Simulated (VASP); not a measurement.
NaB3, 4 atoms in the cell. Symmetry: Pm-3m, No. 221, cubic system. The conventional cell has a = 3.297 Å, b = 3.297 Å, c = 3.297 Å, α = 90.00°, β = 90.00°, γ = 90.00°. Na (site symmetry m-3m) has 12 B at 2.33 Å within 3.1 Å. Within 3.1 Å of B (site symmetry 4/mmm) lie 4 Na at 2.33 Å and 8 B at 2.33 Å. The cell was built from a structure type or drawn by symmetry, and may not be a known phase.

```yaml
Program: VASP 6.6.1
Task: relaxation of cell and atoms
Functional: PBE
Potentials_or_basis: VASP PAW PBE potentials, release 64 (Na_pv, B)
Cutoff: 600 eV
k_mesh: 14 × 14 × 14
Occupations: gaussian, width 0.1 eV
Spin: no spin polarisation
Dipole_correction: no
Further_INCAR_settings: ALGO = Fast; EDIFF = 1e-07; IBRION = 2; EDIFFG = -0.01; NSW = 100; ISIF = 3
```

Potentials or basis: VASP PAW PBE potentials, release 64 (Na_pv, B).

The run is started by

```console
$ cat potpaw_PBE.64/Na_pv/POTCAR potpaw_PBE.64/B/POTCAR > POTCAR
$ mpirun -np 1 vasp_std > vasp.out
```

Hardware: 1 thread of AMD EPYC 9R45 96-Core Processor (Zen 5), with other jobs on the host.

Problem. How long does it take, and how much memory?

Solution. It took 31 s on 1 thread of AMD EPYC 9R45 96-Core Processor (Zen 5) (shared host), peak memory 0.16 GiB. Counts: scf iterations 15, k points 120, ion steps 1.
